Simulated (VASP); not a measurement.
Wanted: the native input for a VASP 6.6.1 run.

| Item | Value |
| --- | --- |
| Task | single point |
| Functional | PBE |
| Potentials or basis | VASP PAW PBE potentials, release 64 (Sn_d, C) |
| Cutoff | 600 eV |
| k mesh | 6 × 6 × 3 |
| Occupations | gaussian, width 0.2 eV |
| Spin | no spin polarisation |
| Dipole correction | no |
| Further INCAR settings | ALGO = Normal; EDIFF = 1e-06; NBANDS = 23 |

The structure of Sn2C lies in POSCAR:

```
Sn2C
1.0
    3.2550738065      0.0000000000      0.0000000000
   -1.6275369032      2.8189766076      0.0000000000
    0.0000000000      0.0000000000      7.4952779888
Sn C
2 1
Direct
    0.0000000000      0.0000000000      0.7834056088
    0.0000000000      0.0000000000      0.2165943912
    0.0000000000      0.0000000000      0.5000000000
```

The cell was generated, and may not be a known phase.

One way to write it, as run:

INCAR

```
  ALGO = Normal
  EDIFF = 1E-6
  ENCUT = 600
  GGA = PE
  GGA_COMPAT = F
  ISIF = 2
  ISMEAR = 0
  LASPH = T
  LCHARG = F
  LREAL = F
  LWAVE = F
  NBANDS = 23
  NELM = 120
  PREC = Accurate
  SIGMA = 0.2
```

KPOINTS

```
k-points
0
Gamma
  6 6 3
```

Potentials or basis: VASP PAW PBE potentials, release 64 (Sn_d, C).

Launch:

```sh
$ cat potpaw_PBE.64/Sn_d/POTCAR potpaw_PBE.64/C/POTCAR > POTCAR
$ mpirun -np 1 vasp_std > vasp.out
```

It gave:

| Property | Result |
| --- | --- |
| Pressure | -0.1 GPa |
| Band gap on the k mesh | zero (bands 16 and 17 overlap by 2.99 eV) |

Caveat: the k points lie up to 0.37 Å⁻¹ apart, too coarse for converged energies and pressures of a metal; spin-orbit coupling is left out, which moves the levels of the heavy elements.

Run time: 26 s on 1 thread of Intel Xeon 8481C, on a shared host, peak memory 0.21 GiB.
